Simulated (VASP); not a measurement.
A run of VASP 6.6.1 is set up as follows.

INCAR

```
PREC = Accurate ; ENCUT = 520
EDIFF = 1E-6 ; ISMEAR = -1
SIGMA = 0.05 ; LREAL = Auto
LASPH = T ; NELM = 100
ALGO = Normal ; ISIF = 2
LWAVE = F ; LCHARG = F
IBRION = 2 ; NSW = 45
EDIFFG = -0.08 ; KPAR = 2
```

The input KPOINTS:

```
Automatic mesh
0
Gamma
  3 3 1
```

File POSCAR:

```
WC
1.0
    5.8130000000      0.0000000000      0.0000000000
    0.0000000000      5.6732000000      0.0000000000
    0.0000000000      0.0000000000     16.1951710000
W C
8 8
Selective dynamics
Direct
    0.0000000000      0.0000000000      0.0617468000  F F F
    0.2500000000      0.0000000000      0.2171698000  T T T
    0.0000000000      0.5000000000      0.0617468000  F F F
    0.2500000000      0.5000000000      0.2171698000  T T T
    0.5000000000      0.0000000000      0.0617468000  F F F
    0.7500000000      0.0000000000      0.2171698000  T T T
    0.5000000000      0.5000000000      0.0617468000  F F F
    0.7500000000      0.5000000000      0.2171698000  T T T
    0.5000000000      0.2500000000      0.1653622000  T T T
    0.2500000000      0.2500000000      0.3207852000  T T T
    0.5000000000      0.7500000000      0.1653622000  T T T
    0.2500000000      0.7500000000      0.3207852000  T T T
    1.0000000000      0.2500000000      0.1653622000  T T T
    0.7500000000      0.2500000000      0.3207852000  T T T
    1.0000000000      0.7500000000      0.1653622000  T T T
    0.7500000000      0.7500000000      0.3207852000  T T T
```

Potentials or basis: VASP PAW LDA potentials, release 64 (W_sv, C).

Command:

```console
$ cat potpaw_LDA.64/W_sv/POTCAR potpaw_LDA.64/C/POTCAR > POTCAR
$ mpirun -np 2 vasp_std > vasp.out
```

(1) Predict the band gap on the k mesh.

(2) Predict the energy gained by relaxing.

Answers

(1) zero (bands 72 and 73 overlap by 0.10 eV).

(2) 193.5 meV/atom.

Caveat: the k points lie up to 0.37 Å⁻¹ apart; there is no dipole correction, which matters where the two faces differ; spin-orbit coupling is left out, which moves the levels of the heavy elements.

The LDA relaxation behind this (16 atoms in its input) took 14 min (wall time) on 2 MPI ranks of Intel Xeon Platinum 8488C (Sapphire Rapids). The host was shared with other jobs.
